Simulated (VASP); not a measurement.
Ga10SiO18 (a cell with a defect): single point with LDA

System: Ga10SiO18 (a cell with a defect).

```
CELL_PARAMETERS angstrom
0.00000 9.24966 0.00000
-1.39772 0.00000 5.70858
6.22798 -1.54161 0.00673
ATOMIC_POSITIONS crystal
Si 0.36583 0.71965 0.78641
Ga 0.21367 0.32424 0.29289
Ga 0.30543 0.22269 0.82715
Ga 0.04422 0.78617 0.15191
Ga 0.55497 0.31912 0.32752
Ga 0.63716 0.17547 0.81560
Ga 0.36972 0.80794 0.24887
Ga 0.77327 0.67203 0.67600
Ga 0.89546 0.32285 0.31599
Ga 0.95363 0.19344 0.79075
Ga 0.70684 0.79391 0.17746
O 0.20265 0.75828 0.01107
O 0.15446 0.24383 0.96501
O 0.29927 0.45443 0.66880
O 0.06139 0.54792 0.30515
O 0.06491 0.10220 0.31850
O 0.29085 0.91293 0.66354
O 0.48875 0.75589 0.02475
O 0.49861 0.25633 0.99343
O 0.62802 0.39884 0.64798
O 0.38792 0.53546 0.33112
O 0.38753 0.12206 0.34557
O 0.59222 0.85937 0.69000
O 0.84221 0.74086 0.00386
O 0.83210 0.25174 0.99349
O 0.92736 0.42289 0.63152
O 0.71294 0.56041 0.32840
O 0.71584 0.10595 0.29494
O 0.90033 0.89829 0.63421
```

```yaml
Program: VASP 6.6.1
Task: single point
Functional: LDA
Potentials_or_basis: VASP PAW LDA potentials, release 64 (Si, Ga_d, O)
Cutoff: 520 eV
k_mesh: 1 × 1 × 1, shifted
Occupations: fermi-dirac, width 0.01 eV
Spin: no spin polarisation
Dipole_correction: no
Charge: -2
Further_INCAR_settings: ALGO = Normal; EDIFF = 1e-06; NBANDS = 141; NELECT = 244.0
```

| Property | Result |
| --- | --- |
| Largest force | 0.387 eV/Å |

Forces on the atoms (eV/Å):
```
Si  -0.029 -0.031 -0.021
Ga  -0.017 -0.005  0.010
Ga  -0.038  0.026 -0.026
Ga   0.032 -0.026 -0.015
Ga   0.009  0.009  0.026
Ga   0.059  0.008  0.077
Ga  -0.166  0.000 -0.043
Ga  -0.004  0.038 -0.012
Ga  -0.011  0.002 -0.011
Ga   0.025 -0.042  0.022
Ga  -0.016 -0.024  0.020
O    0.375  0.061  0.076
O   -0.022  0.051  0.008
O    0.154  0.073 -0.056
O   -0.196  0.063 -0.180
O   -0.271  0.035  0.073
O    0.288  0.153  0.170
O    0.099 -0.089  0.052
O   -0.065 -0.025 -0.067
O   -0.092  0.123 -0.089
O   -0.089 -0.028 -0.064
O   -0.180  0.006  0.011
O    0.139  0.157  0.109
O    0.048 -0.019  0.040
O   -0.070 -0.015 -0.059
O   -0.082 -0.227 -0.182
O    0.064 -0.006 -0.010
O   -0.141 -0.005  0.031
O    0.197 -0.264  0.111
```

Levels at points of the mesh, in eV from the Fermi level:
```tsv
k point	band 120	band 121	band 122	band 123	band 124	band 125
(0.25, 0.25, 0.25)	-0.75	-0.58	-0.27	3.15	3.88	4.29
```

Wall time 2.1 min on 1 thread of Intel Xeon 8259CL (shared host), peak memory 0.3 GiB.

Caveat: the k points lie up to 1.10 Å⁻¹ apart, too coarse for converged energies, forces and pressures; the cell carries a net charge on a neutralising background, which shifts energy and pressure; the cell is charged against a uniform background, so pressure and absolute levels hang on convention.
